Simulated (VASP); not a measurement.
Sb5Se:

```
CELL_PARAMETERS angstrom
6.42483 0.00000 0.00000
-3.21241 5.56406 0.00000
0.00000 0.00000 5.36631
ATOMIC_POSITIONS crystal
Sb 0.33333 0.66667 0.00000
Sb 0.66667 0.33333 0.00000
Sb 0.50000 0.00000 0.50000
Sb 0.50000 0.50000 0.50000
Sb 0.00000 0.50000 0.50000
Se 0.00000 0.00000 0.00000
```

| Property | Result |
| --- | --- |
| Program | VASP 6.6.1 |
| Task | relaxation of cell and atoms |
| Functional | PBE |
| Potentials or basis | VASP PAW PBE potentials, release 64 (Sb, Se) |
| Cutoff | 600 eV |
| k mesh | 6 × 6 × 8 |
| Occupations | fermi-dirac, width 0.1 eV |
| Spin | no spin polarisation |

At the start: pressure -3.3 GPa; volume 31.97 Å³/atom.

Problem. How do energy, volume and symmetry change on relaxing?

Solution. Over 10 steps the energy falls by 66.6 meV/atom and the volume is 29.32 Å³/atom (-8.3 %); space group P6/mmm (No. 191, to 0.1 Å) before and after.

Step by step:
```tsv
step	energy change (eV)	largest force (eV/Å)	pressure (GPa)	volume (Å³)
1	0.0000	0.0000	-3.28	191.84
2	-0.2619	0.0000	0.71	174.17
3	-0.2625	0.0000	0.92	173.48
4	-0.3593	0.0000	0.82	173.20
5	-0.3877	0.0000	1.03	172.62
6	-0.3905	0.0000	0.95	172.77
7	-0.3955	0.0000	-0.59	177.88
8	-0.3993	0.0000	0.01	175.83
9	-0.3993	0.0000	-0.02	175.89
10	-0.3994	0.0000	-0.02	175.90
```

Final structure:
```xyz
6
Lattice="5.9993 0.0000 0.0000 -2.9996 5.1955 0.0000 0.0000 0.0000 5.6434" Properties=species:S:1:pos:R:3 pbc="T T T"
Sb    0.0000    3.4637    5.6434
Sb    2.9996    1.7318    0.0000
Sb    2.9996    0.0000    2.8217
Sb    1.4998    2.5978    2.8217
Sb   -1.4998    2.5978    2.8217
Se    0.0000    0.0000    0.0000
```

Caveat: an odd number of electrons without spin polarisation forces a metal; a magnetic or distorted state may lie lower.

The PBE cell relaxation behind this (6 atoms in its input) needed 32 min (wall time) on one MPI rank of virtual AMD Turin. Launch command: `mpirun -np 1 vasp_std > vasp.out`. The host was shared with other jobs.
